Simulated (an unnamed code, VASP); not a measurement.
## CsH in VASP and in the unnamed code

The input POSCAR:

```
CsH
1.0
    0.0000000000      3.4951746170      3.4951746170
    3.4951746170      0.0000000000      3.4951746170
    3.4951746170      3.4951746170      0.0000000000
Cs H
1 1
Direct
    0.0000000000      0.0000000000      0.0000000000
    0.2500000000      0.2500000000      0.2500000000
```

File INCAR.step1:

```
SYSTEM = CsH
ALGO = Normal
EDIFF = 1E-4
ENCUT = 520
GGA = PE
ISMEAR = 0
LASPH = .TRUE.
LCHARG = .FALSE.
LREAL = .FALSE.
LWAVE = .TRUE.
NBANDS = 12
NELM = 100
PREC = Accurate
SIGMA = 0.01
```

INCAR.step2

```
SYSTEM = CsH
ALGO = Normal
EDIFF = 1E-6
ENCUT = 520
ISIF = 2
ISMEAR = 0
ISTART = 1
LASPH = .TRUE.
LCHARG = .FALSE.
LMIXTAU = .TRUE.
LREAL = .FALSE.
LWAVE = .FALSE.
METAGGA = R2SCAN
NBANDS = 12
NELM = 100
PREC = Accurate
SIGMA = 0.01
```

File KPOINTS:

```
k-points
0
G
  6 6 6
  0 0 0
```

Input for the unnamed code:

```yaml
crystal:
  lattice:
    - [0.0, 3.495174617, 3.495174617]
    - [3.495174617, 0.0, 3.495174617]
    - [3.495174617, 3.495174617, 0.0]
  atoms:
    - { symbol: Cs, position: [0.0, 0.0, 0.0] }
    - { symbol: H, position: [0.25, 0.25, 0.25] }
kpoints:
  mp_grid: { grid: [6, 6, 6] }
  band_path:
    path:
      - [0.0, 0.0, 0.0]
      - [-0.5, -0.5, 0.0]
      - [-0.375, -0.375, 0.25]
      - [-0.375, 0.0, 0.375]
      - [0.0, 0.0, 0.5]
      - [-0.5, -0.25, 0.25]
      - [0.25, -0.5, -0.25]
      - [0.0, 0.5, 0.5]
    npoints: 1
hamiltonian:
  xc: r2scan
scf:
  occupations: { method: fixed }
  n_extra_bands: 4
output:
  forces: true
  stress: true
  eigenvalues: true
```

Alike in both runs: task single point; functional r2SCAN; k mesh 6 × 6 × 6; no spin polarisation.

```csv
,VASP,unnamed code
version,VASP 6.6.1,unnamed code
potentials or method,"VASP PAW PBE potentials, release 64 (Cs_sv, H)","plane waves, PAW"
plane-wave cutoff (eV),520,500
occupations,"gaussian, width 0.01 eV",fixed
valence electrons in the cell,10,10
```

|  | VASP | unnamed code | unnamed code less VASP |
| --- | --- | --- | --- |
| gap on the k mesh at the Fermi level (eV) | 3.15 | 3.15 | +0.004 |
| pressure (GPa) | 0.0 | 0.0 | 0.00 |

VASP's potentials were made for PBE, not for r2SCAN.

Neither program's run includes spin-orbit coupling.

Run times:

- unnamed code: 3.3 s of wall time on 2 threads of an Intel Xeon Platinum 8375C (Ice Lake), started by `dft run input.yaml --threads 2 --pin off --max-ram 2211MiB --backend cpu --events-out ev --progress --plain --runs-dir out`.

Each run was timed once on a host shared with other jobs, which can slow it. A run may also have computed things that aren't shown. The unnamed code was a development build. These times show the scale of the cost.
